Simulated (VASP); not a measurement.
Here is a VASP 6.6.1 calculation.

The input INCAR:

```
SYSTEM = MgH16Cl2O8
PREC     = Accurate       ! precision mode
ENCUT    = 520            ! plane-wave cutoff, eV
EDIFF    = 1E-6           ! SCF threshold, eV
ISMEAR   = -1             ! smearing method
SIGMA    = 0.05           ! smearing width, eV
LREAL    = .FALSE.        ! projectors in reciprocal space
LASPH    = .TRUE.         ! aspherical terms in the spheres
NELM     = 120            ! most SCF steps
ALGO     = Normal         ! electronic algorithm
ISIF     = 2              ! what is computed and relaxed
LWAVE    = .FALSE.        ! write WAVECAR
LCHARG   = .TRUE.         ! write CHGCAR
GGA      = PE             ! functional
IVDW     = 12             ! dispersion correction
LELF     = .TRUE.         ! ELF
LVHAR    = .TRUE.       
NBANDS   = 59             ! bands
GGA_COMPAT= .FALSE.
```

KPOINTS

```
Automatic mesh
0
G
  1 1 1
  0 0 0
```

File POSCAR:

```
MgH16Cl2O8
1.0
    6.9561890000      0.0000000000      0.0000000000
    0.0000000000      6.9561890000      0.0000000000
    0.0000000000      0.0000000000      6.9561890000
O H Mg Cl
8 16 1 2
Direct
    0.3071078144      0.2655189501      0.6773536487
    0.8748468450      0.0995660124      1.0455150083
    0.5301897346      0.9182901730      0.5931839977
    0.3128724651      0.8972297906      0.1904059824
    0.5103369101      0.5373488271      0.1701506385
    0.9250179948      0.6512330243      0.1084070602
    0.7963412150      0.2367100721      0.3545332078
    0.0944195162      0.5335536455      0.4378690688
    0.4072632299      0.3587740356      0.6793087422
    0.3827958096      0.1460713618      0.6902198891
    0.8104437645      0.1797967249      0.9458052390
    0.9074365288     -0.0278457069      0.9873653519
    0.6050008129      0.7975056457      0.6098022926
    0.5458017314      0.9496866747      0.4599213736
    0.2078724428      0.9076234128      0.0936001020
    0.2373713538      0.9220134761      0.3147125531
    0.5029909337      0.5039828561      0.0315546343
    0.4006935407      0.6203109202      0.1889396622
    0.7940267293      0.6546831893      0.1595701324
    0.9096647604      0.5440191461      0.0132543840
    0.7031436322      0.3366786038      0.3263424844
    0.8173297189      0.1685118101      0.2223918873
    0.0831777285      0.6564370232      0.5107969321
    0.0297145463      0.5617156176      0.3131887302
    1.0202425495      0.2803834111      0.5543840169
    0.7582887699      0.4147242118      0.7611926588
    0.0602341311      0.9449283221      0.5494100290
```

Potentials or basis: VASP PAW PBE potentials, release 64 (O, H, Mg, Cl).

Launch:

```console
$ cat potpaw_PBE.64/O/POTCAR potpaw_PBE.64/H/POTCAR potpaw_PBE.64/Mg/POTCAR potpaw_PBE.64/Cl/POTCAR > POTCAR
$ mpirun -np 1 vasp_gam > vasp.out
```

(1) Predict the dispersion energy per atom.

(2) Predict the pressure.

(3) Estimate the largest force.

Results:

(1) -0.046 eV.

(2) -0.5 GPa.

(3) 1.976 eV/Å.

Caveat: the k points lie up to 0.90 Å⁻¹ apart, too coarse for converged energies, forces and pressures.

The PBE+D3(BJ) single point behind this (27 atoms in its input) took 36 s on one MPI rank of Intel Xeon 8481C. The host was shared with other jobs, which can slow a run.
